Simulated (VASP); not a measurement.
# PbF2 (Fm-3m) in VASP: a series of runs

The runs below take PbF2 through relaxation of cell and atoms, single point, with PBE+D3(BJ), PBE+D4, r2SCAN+rVV10, PBE.

Everything below comes from runs of VASP 6.6.1. Logs are shortened: lines on timing, memory, paths and dates and some standing lists are left out, and cuts for length are marked.

## Step 1: The cell of the first run

The structure is cubic, space group Fm-3m (No. 225). Conventional cell: a = 5.927 Å, b = 5.927 Å, c = 5.927 Å, α = 90.00°, β = 90.00°, γ = 90.00°. Pb (site symmetry m-3m) has 8 F at 2.57 Å within 3.4 Å. F (site symmetry -43m) has 4 Pb at 2.57 Å and 6 F at 2.96 Å within 3.4 Å.

## Step 2: Relaxation of cell and atoms, PBE+D3(BJ)

File INCAR:

```
PREC = Accurate
ENCUT = 600
EDIFF = 1E-7
ISMEAR = -1
SIGMA = 0.02
LREAL = False
LASPH = True
NELM = 100
ALGO = Normal
ISIF = 3
LWAVE = False
LCHARG = False
GGA = PE
IVDW = 12
IBRION = 2
NSW = 80
EDIFFG = -0.005
```

File KPOINTS:

```
Automatic mesh
0
Gamma
  6 6 6
```

File POSCAR:

```
PbF2
1.0
    0.0000000000      2.9636600000      2.9636600000
    2.9636600000      0.0000000000      2.9636600000
    2.9636600000      2.9636600000      0.0000000000
Pb F
1 2
Direct
    0.0000000000      0.0000000000      0.0000000000
    0.2500000000      0.2500000000      0.2500000000
    0.7500000000      0.7500000000      0.7500000000
```

Potentials or basis: VASP PAW PBE potentials, release 64 (Pb_d, F).

Run with:

```sh
> cat potpaw_PBE.64/Pb_d/POTCAR potpaw_PBE.64/F/POTCAR > POTCAR
> mpirun -np 1 vasp_std > vasp.out
```

OUTCAR:

```text
PREC = Accurate
   ENCUT = 600
   EDIFF = 1E-7
   ISMEAR = -1
   LREAL = False
   LASPH = True
   NELM = 100
   ISIF = 3
   GGA = PE
   IVDW = 12
   IBRION = 2
   NSW = 80
   EDIFFG = -0.005
 IVDW          = 12

 ion  position               nearest neighbor table
   1  0.000  0.000  0.000-   3 2.57   3 2.57   3 2.57   2 2.57   2 2.57   2 2.57   3 2.57   2 2.57

   2  0.250  0.250  0.250-   1 2.57   1 2.57   1 2.57   1 2.57
   3  0.750  0.750  0.750-   1 2.57   1 2.57   1 2.57   1 2.57

  LATTYP: Found a face centered cubic cell.
 ALAT       =     5.9273200000

  Lattice vectors:

 A1 = (   0.0000000000,   2.9636600000,   2.9636600000)
 A2 = (   2.9636600000,   0.0000000000,   2.9636600000)
 A3 = (   2.9636600000,   2.9636600000,   0.0000000000)

Analysis of symmetry for initial positions (statically):
=====================================================================
 Subroutine PRICEL returns:
 Original cell was already a primitive cell.

 Routine SETGRP: Setting up the symmetry group for a
 face centered cubic supercell.

 Subroutine GETGRP returns: Found 48 space group operations
 (whereof 48 operations were pure point group operations)
 out of a pool of 48 trial point group operations.

The static configuration has the point symmetry O_h .

Analysis of symmetry for dynamics (positions and initial velocities):
=====================================================================
 Subroutine PRICEL returns:
 Original cell was already a primitive cell.

 Routine SETGRP: Setting up the symmetry group for a
 face centered cubic supercell.

 Subroutine GETGRP returns: Found 48 space group operations
 (whereof 48 operations were pure point group operations)
 out of a pool of 48 trial point group operations.

The dynamic configuration has the point symmetry O_h .

 Subroutine INISYM returns: Found 48 space group operations
 (whereof 48 operations are pure point group operations),
 and found     1 'primitive' translations

----------------------------------------------------------------------------------------

                                     Primitive cell

  volume of cell :      52.0613

  direct lattice vectors                    reciprocal lattice vectors
     0.000000000  2.963660000  2.963660000    -0.168710311  0.168710311  0.168710311
     2.963660000  0.000000000  2.963660000     0.168710311 -0.168710311  0.168710311
     2.963660000  2.963660000  0.000000000     0.168710311  0.168710311 -0.168710311

  length of vectors
     4.191248166  4.191248166  4.191248166     0.292214830  0.292214830  0.292214830

  position of ions in fractional coordinates (direct lattice)
     0.000000000  0.000000000  0.000000000
     0.250000000  0.250000000  0.250000000
     0.750000000  0.750000000  0.750000000

  ion indices of the primitive-cell ions
   primitive index   ion index
                 1           1
                 2           2
                 3           3

----------------------------------------------------------------------------------------

 KPOINTS: Automatic mesh

Automatic generation of k-mesh.
 Grid dimensions read from file:
 generate k-points for:    6    6    6

 Generating k-lattice:

  Cartesian coordinates                     Fractional coordinates (reciprocal lattice)
    -0.028118385  0.028118385  0.028118385     0.166666667  0.000000000  0.000000000
     0.028118385 -0.028118385  0.028118385     0.000000000  0.166666667  0.000000000
     0.028118385  0.028118385 -0.028118385     0.000000000  0.000000000  0.166666667

  Length of vectors
     0.048702472  0.048702472  0.048702472

  Shift w.r.t. Gamma in fractional coordinates (k-lattice)
     0.000000000  0.000000000  0.000000000

 Subroutine IBZKPT returns following result:
 ===========================================

 Found     16 irreducible k-points:

 Following reciprocal coordinates:
            Coordinates               Weight
  0.000000  0.000000  0.000000      1.000000
  0.166667  0.000000  0.000000      8.000000
  0.333333  0.000000  0.000000      8.000000
  0.500000  0.000000  0.000000      4.000000
  0.166667  0.166667  0.000000      6.000000
  0.333333  0.166667  0.000000     24.000000
[... 8 lines left out ...]
 -0.333333  0.333333  0.166667     24.000000
 -0.333333  0.500000  0.166667     12.000000
   k-points           NKPTS =     16   k-points in BZ     NKDIM =     16   number of bands    NBANDS=     18
   number of dos      NEDOS =    301   number of ions     NIONS =      3
   total plane-waves  NPLWV =  46656
   dimension x,y,z NGX =    36 NGY =   36 NGZ =   36
   dimension x,y,z NGXF=    72 NGYF=   72 NGZF=   72
   ions per type =               1   2
   NGX,Y,Z   is equivalent  to a cutoff of  14.28, 14.28, 14.28 a.u.
   NGXF,Y,Z  is equivalent  to a cutoff of  28.56, 28.56, 28.56 a.u.
 SYSTEM =  unknown system
   PREC   = accura    normal or accurate (medium, high low for compatibility)
   ISTART =      0    job   : 0-new  1-cont  2-samecut
   ICHARG =      2    charge: 1-file 2-atom 10-const
   ISPIN  =      1    spin polarized calculation?
   LNONCOLLINEAR =      F non collinear calculations
   LSORBIT =      F    spin-orbit coupling
   LASPH  =      T    aspherical Exc in radial PAW
   ENCUT  =  600.0 eV  44.10 Ry    6.64 a.u.   8.37  8.37  8.37*2*pi/ulx,y,z
   NELM   =    100;   NELMIN=  2; NELMDL= -5     # of ELM steps
   EDIFF  = 0.1E-06   stopping-criterion for ELM
   LREAL  =      F    real-space projection
   EDIFFG = -.5E-02   stopping-criterion for IOM
   NSW    =     80    number of steps for IOM
   IBRION =      2    ionic relax: 0-MD 1-quasi-New 2-CG
   NFREE  =      1    steps in history (QN), initial steepest desc. (CG)
   ISIF   =      3    stress and relaxation
   ISYM   =      2    0-nonsym 1-usesym 2-fastsym
   POTIM  = 0.5000    time-step for ionic-motion
   TEBEG  =    0.0;   TEEND  =   0.0 temperature during run
   PSTRESS=    0.0 pullay stress
   NELECT =      28.0000    total number of electrons
   NUPDOWN=      -1.0000    fix difference up-down
   EMIN   =  10.00;   EMAX   =-10.00  energy-range for DOS
   EFERMI =   0.00;   METHOD = LEGACY
   ISMEAR =    -1;   SIGMA  =   0.02  broadening in eV -4-tet -1-fermi 0-gaus
   EFERMI_NEDOS =   21; number of points for ismear=-14 and -15
   IALGO  =     38    algorithm
   IMIX   =      4    mixing-type and parameters
     AMIX     =   0.40;   BMIX     =  1.00
     AMIX_MAG =   1.60;   BMIX_MAG =  1.00
  volume/ion in A,a.u.               =      17.35       117.11
  Fermi-wavevector in a.u.,A,eV,Ry     =   1.331340  2.515869 24.115883  1.772467
  Thomas-Fermi vector in A             =   2.460359
   LORBIT       =      0    0 simple, 1 ext, 2 COOP (PROOUT), +10 PAW based schemes
   GGA     = PE    functional components
   LHFCALC =     F    Hartree Fock is set to
   AEXX    =    0.0000 exact exchange contribution
   IVDW    =    12    specifies the selected vdW correction
   LEPSILON=     F    determine dielectric tensor
   LRPA    =     F    only Hartree local field effects (RPA)
 conjugate gradient relaxation of ions
 non-spin polarized calculation
  energy-cutoff  :      600.00
  volume of cell :       52.06
 maximum number of plane-waves:      1807
 NGX is ok and might be reduce to    36

--------------------------------------- Ionic step        1  -------------------------------------------

 number of electron      28.0000008 magnetization

 Free energy of the ion-electron system (eV)
  ---------------------------------------------------
  ext. energy  EPLUGINS =         0.00000000
  ---------------------------------------------------
  free energy    TOTEN  =       -14.33742037 eV

  energy without entropy =      -14.33742037  energy(sigma->0) =      -14.33742037

------------------------ aborting loop because EDIFF is reached ----------------------------------------

 Edisp (eV)   -0.46041

 E8    (eV) :    -0.1983

  FORCE on cell =-STRESS in cart. coord.  units (eV):
  Direction    XX          YY          ZZ          XY          YZ          ZX
  --------------------------------------------------------------------------------------
  -------------------------------------------------------------------------------------
  Total       0.34255     0.34255     0.34255    -0.00000    -0.00000     0.00000
  in kB      10.54183    10.54183    10.54183    -0.00000    -0.00000     0.00000
  external pressure =       10.54 kB  Pullay stress =        0.00 kB

 VOLUME and BASIS-vectors are now :
 -----------------------------------------------------------------------------
  energy-cutoff  :      600.00
  volume of cell :       52.06
      direct lattice vectors                 reciprocal lattice vectors
     0.000000000  2.963660000  2.963660000    -0.168710311  0.168710311  0.168710311
     2.963660000  0.000000000  2.963660000     0.168710311 -0.168710311  0.168710311
     2.963660000  2.963660000  0.000000000     0.168710311  0.168710311 -0.168710311
[... 42 lines left out ...]
 POSITION                                       TOTAL-FORCE (eV/Angst)
 -----------------------------------------------------------------------------------
      2.97999      0.00000      2.97999         0.000000      0.000000     -0.000000
      1.48999      1.48999      1.48999         0.000000      0.000000      0.000000
      4.46998      4.46998      4.46998        -0.000000     -0.000000     -0.000000
 -----------------------------------------------------------------------------------
    total drift:                                0.000000      0.000000      0.000000

  FREE ENERGIE OF THE ION-ELECTRON SYSTEM (eV)
  ---------------------------------------------------
  free  energy   TOTEN  =       -14.8002296540 eV

  energy  without entropy=      -14.8002296540  energy(sigma->0) =      -14.80022965

--------------------------------------- Ionic step        3  -------------------------------------------

 number of electron      28.0000004 magnetization

 Free energy of the ion-electron system (eV)
  ---------------------------------------------------
  ext. energy  EPLUGINS =         0.00000000
  ---------------------------------------------------
  free energy    TOTEN  =       -14.34631894 eV

  energy without entropy =      -14.34631894  energy(sigma->0) =      -14.34631894

 E-fermi :   2.2110     XC(G=0):  -9.3343

 val. band max:        1.6916505944   @ k =  -0.3333   0.3333   0.1667
 cond. band min:       6.1299769837   @ k =   0.5000   0.5000   0.0000
 fundamental gap:      4.4383263893
 Fermi energy:         2.2110485648

 k-point     1 :       0.0000    0.0000    0.0000
  band No.  band energies     occupation
      1     -19.2693      2.00000
      2     -18.6752      2.00000
      3     -12.7091      2.00000
      4     -12.7091      2.00000
      5     -12.7091      2.00000
      6     -12.6586      2.00000
[... 10 lines left out ...]
     17       8.4726      0.00000
     18      12.3168      0.00000
[... 339 lines left out ...]
 POSITION                                       TOTAL-FORCE (eV/Angst)
 -----------------------------------------------------------------------------------
      0.00000      0.00000      0.00000         0.000000      0.000000      0.000000
      1.48897      1.48897      1.48897        -0.000000     -0.000000     -0.000000
      4.46692      4.46692      4.46692         0.000000      0.000000      0.000000
 -----------------------------------------------------------------------------------
    total drift:                                0.000000      0.000000      0.000000

  FREE ENERGIE OF THE ION-ELECTRON SYSTEM (eV)
  ---------------------------------------------------
  free  energy   TOTEN  =       -14.8002768039 eV

  energy  without entropy=      -14.8002768039  energy(sigma->0) =      -14.80027680

 reached required accuracy - stopping structural energy minimisation
```

It took 48 s on 1 thread of AMD EPYC 7R13 (Zen 3), shared host; peak memory 0.19 GiB.

What came out:

| Property | Result |
| --- | --- |
| Free energy | -14.8003 eV |
| Relaxed volume | 17.61 Å³/atom |
| Relaxed cell | a = 4.211 Å, b = 4.211 Å, c = 4.211 Å, α = 60.00°, β = 60.00°, γ = 60.00° |
| Space group after relaxing (to 0.1 Å) | Fm-3m (No. 225) |
| Energy gained by relaxing | 0.8 meV/atom |
| Ionic steps | 3 |
| Pressure after relaxing | 0.0 GPa |
| Band gap on the k mesh | 4.44 eV (least direct gap 4.56 eV) |
| Dispersion energy per atom | -0.151 eV |

Step by step:
```tsv
step	energy change (eV)	largest force (eV/Å)	pressure (GPa)	volume (Å³)
1	0.0000	0.0000	1.05	52.06
2	-0.0024	0.0000	-0.14	52.93
3	-0.0024	0.0000	0.00	52.82
```

Final structure:
```
CELL_PARAMETERS angstrom
0.00000 2.97795 2.97795
2.97795 0.00000 2.97795
2.97795 2.97795 0.00000
ATOMIC_POSITIONS crystal
Pb 0.00000 0.00000 0.00000
F 0.25000 0.25000 0.25000
F 0.75000 0.75000 0.75000
```

Caveat: spin-orbit coupling is left out, which moves the levels of the heavy elements. A k mesh can miss the band edges.

(Part 1 of 2 ends here.)
